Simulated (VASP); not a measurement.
A run of VASP 6.6.1 is set up as follows.

The input INCAR:

```
SYSTEM = GaAs
  ALGO = Normal
  EDIFF = 1E-6
  ENCUT = 500
  GGA = PS
  GGA_COMPAT = .FALSE.
  ISIF = 2
  ISMEAR = 0
  LASPH = .TRUE.
  LCHARG = .FALSE.
  LREAL = .FALSE.
  LWAVE = .FALSE.
  NBANDS = 16
  NELM = 120
  PREC = Accurate
  SIGMA = 0.01
```

Contents of KPOINTS:

```
k-points
0
G
  4 4 4
  0 0 0
```

The input POSCAR:

```
GaAs
1.0
    0.0223272610      2.8235503875      2.8012231264
    2.8235503875      0.0223272610      2.8012231264
    2.8458776485      2.8458776485      0.0000000000
Ga As
1 1
Direct
    0.0011708937      0.0011708937     -0.0011708937
    0.2488291063      0.2488291063      0.2511708937
```

Potentials or basis: VASP PAW PBE potentials, release 64 (Ga_d, As).

Run with:

```console
$ cat potpaw_PBE.64/Ga_d/POTCAR potpaw_PBE.64/As/POTCAR > POTCAR
$ mpirun -np 1 vasp_std > vasp.out
```

(1) What does it give for the band gap on the k mesh?

(2) Estimate the largest force.

## Answers

(1) 0.47 eV.

(2) 0.010 eV/Å.

Caveat: the k points lie up to 0.49 Å⁻¹ apart; semilocal functionals underestimate gaps, and a narrow one can read as zero; the PAW data sets were made with another functional, which shifts forces and pressure a little.

Timing: the PBEsol single point behind this (2 atoms in its input) took 10 s of wall time on one MPI rank of AMD EPYC 7R13 (Zen 3). The host was shared, so the time is rough.
